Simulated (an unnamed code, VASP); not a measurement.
# One calculation of C, two programs

```
CELL_PARAMETERS angstrom
2.46474 0.00000 0.00000
-1.23237 2.13453 0.00000
0.16053 0.00000 3.56743
ATOMIC_POSITIONS crystal
C 0.33333 0.66667 0.00000
C 0.66667 0.33333 0.00000
```

Change from the starting cell: shear of c along a, cell held, atoms relaxed: +4.5 %.

Alike in both runs: functional PBE; dispersion D3(BJ); k mesh 24 × 24 × 14; occupations gaussian, width 0.1 eV; no spin polarisation.

The unnamed code relaxed the structure, and its values are those at the end. VASP's run is a single point on that final structure, the one shown.

|  | VASP | unnamed code |
| --- | --- | --- |
| version | VASP 6.6.1 | unnamed code |
| potentials or method | VASP PAW PBE potentials, release 64 (C) | scalar-relativistic, plane waves, PAW |
| plane-wave cutoff (eV) | 520 | 420 |
| valence electrons in the cell | 8 | 8 |

|  | VASP | unnamed code | unnamed code less VASP |
| --- | --- | --- | --- |
| gap on the k mesh at the Fermi level (eV) | none | none | - |
| pressure (GPa) | 0.4 | 0.0 | -0.41 |

A gap of «none» marks a metal or a gap that the smearing closes. The unnamed code's warnings: stress scf threshold loose.

Run times:

- unnamed code: 25 s of wall time on 1 thread of an Intel Xeon 6975P-C (Granite Rapids), started by `dft run input.yaml --threads 1 --pin off --max-ram 2560MiB --backend cpu --events-out ev --progress --plain --runs-dir out`.

Each time is that of a single run on a shared host, so it is rough. The unnamed code's time covers its whole relaxation, of 2 steps. The unnamed code was a development build.
